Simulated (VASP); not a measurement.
# InSb in VASP: a series of runs

Runs on InSb. Level: PBE+D3(BJ). Tasks: single point.

Program: VASP 6.6.1. These are calculated values, not measurements. Logs are shortened: lines on timing, memory, paths and dates and some standing lists are left out, and cuts for length are marked.

**1. The cell of the first run**

The cell holds a slab with vacuum, 4 atoms: a = 4.645 Å, b = 4.645 Å, c = 19.049 Å, α = 90.00°, β = 90.00°, γ = 120.00°.

**2. Single point, PBE+D3(BJ) (layers slid over each other)**

File INCAR:

```
SYSTEM = InSb
PREC     = Accurate       ! precision mode
ENCUT    = 400            ! plane-wave cutoff, eV
EDIFF    = 1E-6           ! SCF threshold, eV
ISMEAR   = 0              ! smearing method
SIGMA    = 0.05           ! smearing width, eV
LREAL    = .False.        ! projectors in reciprocal space
LASPH    = .True.         ! aspherical terms in the spheres
NELM     = 120            ! most SCF steps
ALGO     = Normal         ! electronic algorithm
ISIF     = 2              ! what is computed and relaxed
LWAVE    = .False.        ! write WAVECAR
LCHARG   = .False.        ! write CHGCAR
LDIPOL   = .True.       
IDIPOL   = 3            
DIPOL    = 0.5 0.5 0.387
GGA      = PE             ! functional
IVDW     = 12             ! dispersion correction
NBANDS   = 26             ! bands
GGA_COMPAT= .False.      
NELMDL   = -8
```

File KPOINTS:

```
regular mesh
0
Gamma
  6 6 1
  0 0 0
```

File POSCAR:

```
InSb
1.0
    4.6453220799      0.0000000000      0.0000000000
   -2.3226610400      4.0229669299      0.0000000000
    0.0000000000      0.0000000000     19.0491156800
In Sb
2 2
Direct
    0.3333333333      0.6666666667      0.2768925303
    0.1111111111      1.2222222222      0.5380362980
    0.6666666667      0.3333333333      0.2362314385
    0.4444444444      0.8888888889      0.4973752062
```

Potentials or basis: VASP PAW PBE potentials, release 64 (In_d, Sb).

Started as:

```console
$ cat potpaw_PBE.64/In_d/POTCAR potpaw_PBE.64/Sb/POTCAR > POTCAR
$ mpirun -np 1 vasp_std > vasp.out
```

OUTCAR:

```text
SYSTEM = InSb
   PREC = Accurate
   ENCUT = 400
   EDIFF = 1E-6
   ISMEAR = 0
   LREAL = .False.
   LASPH = .True.
   NELM = 120
   ISIF = 2
   GGA = PE
   IVDW = 12
   NELMDL = -8
 IVDW          = 12

 ion  position               nearest neighbor table
   1  0.333  0.667  0.277-   3 2.79   3 2.79   3 2.79
   2  0.111  0.222  0.538-   4 2.79   4 2.79   4 2.79
   3  0.667  0.333  0.236-   1 2.79   1 2.79   1 2.79
   4  0.444  0.889  0.497-   2 2.79   2 2.79   2 2.79

  LATTYP: Found a hexagonal cell.
 ALAT       =     4.6453220799
 C/A-ratio  =     4.1007093485

  Lattice vectors:

 A1 = (   4.6453220799,   0.0000000000,   0.0000000000)
 A2 = (  -2.3226610400,   4.0229669299,   0.0000000000)
 A3 = (   0.0000000000,   0.0000000000,  19.0491156800)

Analysis of symmetry for initial positions (statically):
=====================================================================
 Subroutine PRICEL returns:
 Original cell was already a primitive cell.

 Routine SETGRP: Setting up the symmetry group for a
 hexagonal supercell.

 Subroutine GETGRP returns: Found  2 space group operations
 (whereof  2 operations were pure point group operations)
 out of a pool of 24 trial point group operations.

The static configuration has the point symmetry C_1h.

Analysis of symmetry for dynamics (positions and initial velocities):
=====================================================================
 Subroutine PRICEL returns:
 Original cell was already a primitive cell.

 Routine SETGRP: Setting up the symmetry group for a
 hexagonal supercell.

 Subroutine GETGRP returns: Found  2 space group operations
 (whereof  2 operations were pure point group operations)
 out of a pool of 24 trial point group operations.

The dynamic configuration has the point symmetry C_1h.

 Subroutine INISYM returns: Found  2 space group operations
 (whereof  2 operations are pure point group operations),
 and found     1 'primitive' translations

----------------------------------------------------------------------------------------

                                     Primitive cell

  volume of cell :     355.9894

  direct lattice vectors                    reciprocal lattice vectors
     4.645322080  0.000000000  0.000000000     0.215270326  0.124286381  0.000000000
    -2.322661040  4.022966930  0.000000000     0.000000000  0.248572762  0.000000000
     0.000000000  0.000000000 19.049115680     0.000000000  0.000000000  0.052495875

  length of vectors
     4.645322080  4.645322080 19.049115680     0.248572762  0.248572762  0.052495875

  position of ions in fractional coordinates (direct lattice)
     0.333333333  0.666666667  0.276892530
     0.111111111  0.222222222  0.538036298
     0.666666667  0.333333333  0.236231438
     0.444444444  0.888888889  0.497375206

  ion indices of the primitive-cell ions
   primitive index   ion index
                 1           1
                 2           2
                 3           3
                 4           4

----------------------------------------------------------------------------------------

 KPOINTS: regular mesh

Automatic generation of k-mesh.
 Grid dimensions read from file:
 generate k-points for:    6    6    1

 Generating k-lattice:

  Cartesian coordinates                     Fractional coordinates (reciprocal lattice)
     0.035878388  0.020714397  0.000000000     0.166666667  0.000000000  0.000000000
     0.000000000  0.041428794  0.000000000     0.000000000  0.166666667  0.000000000
     0.000000000  0.000000000  0.052495875     0.000000000  0.000000000  1.000000000

  Length of vectors
     0.041428794  0.041428794  0.052495875

  Shift w.r.t. Gamma in fractional coordinates (k-lattice)
     0.000000000  0.000000000  0.000000000

 Subroutine IBZKPT returns following result:
 ===========================================

 Found     13 irreducible k-points:

 Following reciprocal coordinates:
            Coordinates               Weight
  0.000000  0.000000  0.000000      1.000000
  0.166667 -0.000000  0.000000      4.000000
  0.000000  0.166667  0.000000      2.000000
  0.333333  0.000000  0.000000      4.000000
  0.000000  0.333333  0.000000      2.000000
  0.500000  0.000000  0.000000      2.000000
  0.000000  0.500000  0.000000      1.000000
  0.166667  0.166667  0.000000      4.000000
 -0.333333  0.166667  0.000000      2.000000
  0.333333  0.166667  0.000000      4.000000
 -0.166667  0.500000  0.000000      4.000000
  0.500000  0.333333  0.000000      4.000000
  0.333333  0.333333  0.000000      2.000000
   k-points           NKPTS =     13   k-points in BZ     NKDIM =     13   number of bands    NBANDS=     26
   number of dos      NEDOS =    301   number of ions     NIONS =      4
   total plane-waves  NPLWV = 113400
   dimension x,y,z NGX =    30 NGY =   30 NGZ =  126
   dimension x,y,z NGXF=    60 NGYF=   60 NGZF=  252
   ions per type =               2   2
[... 72 lines left out ...]
      2     -15.6918      2.00000
      3     -15.6912      2.00000
      4     -15.6177      2.00000
      5     -15.6154      2.00000
      6     -15.0700      2.00000
[... 18 lines left out ...]
     25       3.2109      0.00000
     26       3.2684      0.00000

 k-point     2 :       0.1667   -0.0000    0.0000
  band No.  band energies     occupation
      1     -15.7503      2.00000
      2     -15.6973      2.00000
      3     -15.6907      2.00000
      4     -15.6200      2.00000
      5     -15.6102      2.00000
      6     -15.0657      2.00000
[... 18 lines left out ...]
     25       3.3239      0.00000
     26       3.4477      0.00000

 k-point     3 :       0.0000    0.1667    0.0000
  band No.  band energies     occupation
      1     -15.7507      2.00000
      2     -15.6976      2.00000
      3     -15.6904      2.00000
      4     -15.6181      2.00000
      5     -15.6118      2.00000
      6     -15.0657      2.00000
[... 18 lines left out ...]
     25       3.3013      0.00000
     26       3.4736      0.00000

 k-point     4 :       0.3333    0.0000    0.0000
  band No.  band energies     occupation
      1     -15.7428      2.00000
      2     -15.7074      2.00000
      3     -15.6895      2.00000
      4     -15.6253      2.00000
      5     -15.5978      2.00000
      6     -15.0597      2.00000
[... 18 lines left out ...]
     25       4.4851      0.00000
     26       4.5323      0.00000

 k-point     5 :       0.0000    0.3333    0.0000
  band No.  band energies     occupation
      1     -15.7444      2.00000
      2     -15.7067      2.00000
      3     -15.6895      2.00000
      4     -15.6232      2.00000
      5     -15.5991      2.00000
      6     -15.0599      2.00000
[... 18 lines left out ...]
     25       4.4788      0.00000
     26       4.5219      0.00000

 k-point     6 :       0.5000    0.0000    0.0000
  band No.  band energies     occupation
      1     -15.7412      2.00000
      2     -15.7104      2.00000
      3     -15.6893      2.00000
      4     -15.6279      2.00000
      5     -15.5913      2.00000
      6     -15.0592      2.00000
[... 108 lines left out ...]
 k-point    10 :       0.3333    0.1667    0.0000
  band No.  band energies     occupation
      1     -15.7380      2.00000
      2     -15.7115      2.00000
      3     -15.6907      2.00000
      4     -15.6258      2.00000
      5     -15.5941      2.00000
      6     -15.0556      2.00000
[... 18 lines left out ...]
     25       4.2898      0.00000
     26       4.8100      0.00000

 k-point    11 :      -0.1667    0.5000    0.0000
  band No.  band energies     occupation
      1     -15.7394      2.00000
      2     -15.7106      2.00000
      3     -15.6908      2.00000
      4     -15.6246      2.00000
      5     -15.5948      2.00000
      6     -15.0558      2.00000
[... 18 lines left out ...]
     25       4.2457      0.00000
     26       4.8030      0.00000

 k-point    12 :       0.5000    0.3333    0.0000
  band No.  band energies     occupation
      1     -15.7376      2.00000
      2     -15.7115      2.00000
      3     -15.6909      2.00000
      4     -15.6263      2.00000
      5     -15.5939      2.00000
      6     -15.0556      2.00000
[... 18 lines left out ...]
     25       4.2914      0.00000
     26       4.7807      0.00000

 k-point    13 :       0.3333    0.3333    0.0000
  band No.  band energies     occupation
      1     -15.7331      2.00000
      2     -15.7145      2.00000
      3     -15.6922      2.00000
      4     -15.6250      2.00000
      5     -15.5941      2.00000
      6     -15.0513      2.00000
[... 18 lines left out ...]
     25       4.4143      0.00000
     26       4.7813      0.00000

------------------------ aborting loop because EDIFF is reached ----------------------------------------

 vacuum level on the upper side and lower side of the slab       (xc-potential included)        -0.764         0.496

 Edisp (eV)   -0.73245

 E8    (eV) :    -0.3602

  FORCE on cell =-STRESS in cart. coord.  units (eV):
  Direction    XX          YY          ZZ          XY          YZ          ZX
  --------------------------------------------------------------------------------------
  -------------------------------------------------------------------------------------
  Total      -0.03872    -0.03574    -0.93276     0.00000    -0.19626     0.00000
  in kB      -0.17428    -0.16085    -4.19802     0.00000    -0.88330     0.00000
  external pressure =       -1.51 kB  Pullay stress =        0.00 kB

 VOLUME and BASIS-vectors are now :
 -----------------------------------------------------------------------------
  energy-cutoff  :      400.00
  volume of cell :      355.99
      direct lattice vectors                 reciprocal lattice vectors
     4.645322080  0.000000000  0.000000000     0.215270326  0.124286381  0.000000000
    -2.322661040  4.022966930  0.000000000     0.000000000  0.248572762  0.000000000
     0.000000000  0.000000000 19.049115680     0.000000000  0.000000000  0.052495875

 POSITION                                       TOTAL-FORCE (eV/Angst)
 -----------------------------------------------------------------------------------
     -0.00000      2.68198      5.27456        -0.000000      0.014185      0.209658
     -0.00000      0.89399     10.24912        -0.000000      0.024216     -0.034546
      2.32266      1.34099      4.50000        -0.000000      0.031487     -0.004624
     -0.00000      3.57597      9.47456         0.000000     -0.069887     -0.170488
 -----------------------------------------------------------------------------------
    total drift:                               -0.000001      0.000112      0.001896

  FREE ENERGIE OF THE ION-ELECTRON SYSTEM (eV)
  ---------------------------------------------------
  free  energy   TOTEN  =       -13.1633897727 eV

  energy  without entropy=      -13.1623545407  energy(sigma->0) =      -13.16287216

 vacuum level on the upper side and lower side of the slab         2.873         4.191
```

It took 2.2 min on 1 thread of Intel Xeon (Emerald Rapids), shared host; peak memory 0.36 GiB.

What came out:

```
Free energy                : -13.1634 eV
Largest force              : 0.210 eV/Å
Band gap on the k mesh     : 0.09 eV
Dispersion energy per atom : -0.183 eV
```

Forces on the atoms (eV/Å):
```
In   0.000  0.014  0.210
In   0.000  0.024 -0.035
Sb   0.000  0.031 -0.005
Sb   0.000 -0.070 -0.170
```

Caveat: the cell differs from its parent crystal (layers slid over each other); semilocal functionals underestimate gaps, and a narrow one can read as zero; spin-orbit coupling is left out, which moves the levels of the heavy elements.

**3. Single point, PBE+D3(BJ) (layers slid over each other)**

File INCAR:

```
SYSTEM = InSb
PREC = Accurate
ENCUT = 400
EDIFF = 1E-6
ISMEAR = 0
SIGMA = 0.05
LREAL = .FALSE.
LASPH = .TRUE.
NELM = 120
ALGO = Normal
ISIF = 2
LWAVE = .FALSE.
LCHARG = .FALSE.
LDIPOL = .TRUE.
IDIPOL = 3
DIPOL = 0.5 0.5 0.387
GGA = PE
IVDW = 12
NBANDS = 26
GGA_COMPAT = .FALSE.
NELMDL = -8
```

File KPOINTS:

```
regular mesh
0
G
  6 6 1
  0 0 0
```

File POSCAR:

```
InSb
1.0
    4.6453220799      0.0000000000      0.0000000000
   -2.3226610400      4.0229669299      0.0000000000
    0.0000000000      0.0000000000     19.0491156800
In Sb
2 2
Direct
    0.3333333333      0.6666666667      0.2768925303
    0.2222222222      1.4444444444      0.5380362980
    0.6666666667      0.3333333333      0.2362314385
    0.5555555556      1.1111111111      0.4973752062
```

Potentials or basis: VASP PAW PBE potentials, release 64 (In_d, Sb).

Started as:

```console
$ cat potpaw_PBE.64/In_d/POTCAR potpaw_PBE.64/Sb/POTCAR > POTCAR
$ mpirun -np 1 vasp_std > vasp.out
```

Run time: 1.8 min. Hardware: 1 thread of Intel Xeon (Emerald Rapids), shared host; peak memory 0.37 GiB.

The run converged. Its results:

| Property | Result |
| --- | --- |
| Free energy | -13.1181 eV |
| Largest force | 0.147 eV/Å |
| Band gap on the k mesh | 0.14 eV |
| Dispersion energy per atom | -0.184 eV |

Forces in eV/Å, atoms in the order of the input:
```
In   0.000  0.007  0.119
In   0.000  0.024  0.013
Sb   0.000  0.039 -0.004
Sb   0.000 -0.070 -0.129
```

Levels at points of the mesh, in eV from the valence-band top:
| k point | band 15 | band 16 | band 17 | band 18 | band 19 | band 20 | band 21 | band 22 |
| --- | --- | --- | --- | --- | --- | --- | --- | --- |
| (0.00, 0.00, 0.00) | -0.62 | -0.62 | 0.00 | 0.00 | 0.14 | 0.74 | 2.18 | 3.44 |
| (0.50, 0.00, 0.00) | -1.78 | -1.27 | -1.15 | -0.45 | 0.67 | 1.23 | 1.76 | 2.35 |
| (0.00, 0.50, 0.00) | -1.78 | -1.21 | -1.16 | -0.49 | 0.50 | 1.39 | 1.75 | 2.39 |

Caveat: the cell differs from its parent crystal (layers slid over each other); semilocal functionals underestimate gaps, and a narrow one can read as zero; spin-orbit coupling is left out, which moves the levels of the heavy elements.

**4. Single point, PBE+D3(BJ) (layers slid over each other)**

File INCAR:

```
SYSTEM = InSb
  ALGO = Normal
  DIPOL = 0.5 0.5 0.387
  EDIFF = 1E-6
  ENCUT = 400
  GGA = PE
  GGA_COMPAT = .FALSE.
  IDIPOL = 3
  ISIF = 2
  ISMEAR = 0
  IVDW = 12
  LASPH = .TRUE.
  LCHARG = .TRUE.
  LDIPOL = .TRUE.
  LELF = .TRUE.
  LREAL = .FALSE.
  LVACPOTAV = .TRUE.
  LVHAR = .TRUE.
  LWAVE = .FALSE.
  NBANDS = 26
  NELM = 120
  NELMDL = -8
  PREC = Accurate
  SIGMA = 0.05
```

File KPOINTS:

```
k-points
0
G
  6 6 1
  0 0 0
```

File POSCAR:

```
InSb
1.0
    4.6453220799      0.0000000000      0.0000000000
   -2.3226610400      4.0229669299      0.0000000000
    0.0000000000      0.0000000000     19.0491156800
In Sb
2 2
Direct
    0.3333333333      0.6666666667      0.2768925303
    0.8888888889      1.4444444444      0.5380362980
    0.6666666667      0.3333333333      0.2362314385
    1.2222222222      1.1111111111      0.4973752062
```

Started as:

```console
$ cat potpaw_PBE.64/In_d/POTCAR potpaw_PBE.64/Sb/POTCAR > POTCAR
$ mpirun -np 1 vasp_std > vasp.out
```

It took 3.1 min on 1 thread of Intel Xeon 8481C, shared host; peak memory 0.37 GiB.

Results (log left out):

* Free energy: -13.1279 eV
* Largest force: 0.128 eV/Å
* Band gap on the k mesh: 0.18 eV
* Dispersion energy per atom: -0.184 eV

Forces on the atoms (eV/Å):
```
In  -0.009 -0.005  0.120
In   0.002  0.001 -0.010
Sb   0.017  0.010  0.017
Sb  -0.011 -0.006 -0.127
```

Levels at points of the mesh, in eV from the valence-band top:
```csv
k point,band 16,band 17,band 18,band 19,band 20,band 21
"(0.00, 0.00, 0.00)",-0.58,0.00,0.00,0.18,0.74,2.21
"(0.50, 0.00, 0.00)",-1.16,-1.14,-0.56,0.69,1.29,1.79
"(0.00, 0.50, 0.00)",-1.21,-1.14,-0.47,0.57,1.38,1.75
```

Caveat: the cell differs from its parent crystal (layers slid over each other); semilocal functionals underestimate gaps, and a narrow one can read as zero; spin-orbit coupling is left out, which moves the levels of the heavy elements.

**5. Single point, PBE+D3(BJ) (layers slid over each other)**

File INCAR:

```
SYSTEM = InSb
ALGO     = Normal         ! electronic algorithm
DIPOL    = 0.5 0.5 0.387
EDIFF    = 1E-6           ! SCF threshold, eV
ENCUT    = 400            ! plane-wave cutoff, eV
GGA      = PE             ! functional
GGA_COMPAT= .False.      
IDIPOL   = 3            
ISIF     = 2              ! what is computed and relaxed
ISMEAR   = 0              ! smearing method
IVDW     = 12             ! dispersion correction
LASPH    = .True.         ! aspherical terms in the spheres
LCHARG   = .True.         ! write CHGCAR
LDIPOL   = .True.       
LELF     = .True.         ! ELF
LREAL    = .False.        ! projectors in reciprocal space
LVACPOTAV= .True.       
LVHAR    = .True.       
LWAVE    = .False.        ! write WAVECAR
NBANDS   = 26             ! bands
NELM     = 120            ! most SCF steps
NELMDL   = -8           
PREC     = Accurate       ! precision mode
SIGMA    = 0.05           ! smearing width, eV
```

File KPOINTS:

```
k-points
0
Gamma
  6 6 1
  0 0 0
```

File POSCAR:

```
InSb
1.0
    4.6453220799      0.0000000000      0.0000000000
   -2.3226610400      4.0229669299      0.0000000000
    0.0000000000      0.0000000000     19.0491156800
In Sb
2 2
Direct
    0.3333333333      0.6666666667      0.2768925303
    0.4444444444      1.8888888889      0.5380362980
    0.6666666667      0.3333333333      0.2362314385
    0.7777777778      1.5555555556      0.4973752062
```

Started as:

```console
$ cat potpaw_PBE.64/In_d/POTCAR potpaw_PBE.64/Sb/POTCAR > POTCAR
$ mpirun -np 1 vasp_std > vasp.out
```

Wall time 2.3 min (1 thread of Intel Xeon 8481C, shared host); peak memory 0.37 GiB.

Results (log left out):

```yaml
Free_energy: -13.1109 eV
Largest_force: 0.123 eV/Å
Band_gap_on_the_k_mesh: 0.16 eV
Dispersion_energy_per_atom: -0.184 eV
```

Forces in eV/Å, atoms in the order of the input:
```
In   0.000  0.007  0.101
In   0.000 -0.010  0.018
Sb   0.000 -0.031 -0.001
Sb   0.000  0.035 -0.118
```

Levels at points of the mesh, in eV from the valence-band top:
```csv
k point,band 16,band 17,band 18,band 19,band 20,band 21
"(0.00, 0.00, 0.00)",-0.59,0.00,0.00,0.16,0.74,2.22
"(0.50, 0.00, 0.00)",-1.23,-1.15,-0.44,0.56,1.34,1.77
"(0.00, 0.50, 0.00)",-1.21,-1.16,-0.49,0.73,1.19,1.81
```

Caveat: the cell differs from its parent crystal (layers slid over each other); semilocal functionals underestimate gaps, and a narrow one can read as zero; spin-orbit coupling is left out, which moves the levels of the heavy elements.

**6. The runs side by side**

| cell | gap on the mesh (eV) | largest force (eV/Å) |
| --- | --- | --- |
| as given, atomic positions A | 0.09 | 0.21 |
| as given, atomic positions B | 0.14 | 0.15 |
| as given, atomic positions C | 0.18 | 0.13 |
| as given, atomic positions D | 0.16 | 0.12 |

Alike in all rows: task single point; level PBE+D3(BJ); potentials or basis VASP PAW PBE potentials, release 64 (In_d, Sb); no spin polarisation; k mesh 6 × 6 × 1; cutoff (eV) 400; smearing gaussian 0.05 eV.

Caveats: semilocal functionals underestimate gaps, and a narrow one can read as zero; spin-orbit coupling is left out, which moves the levels of the heavy elements.

Absolute energies hang on the potentials; compare differences alone.
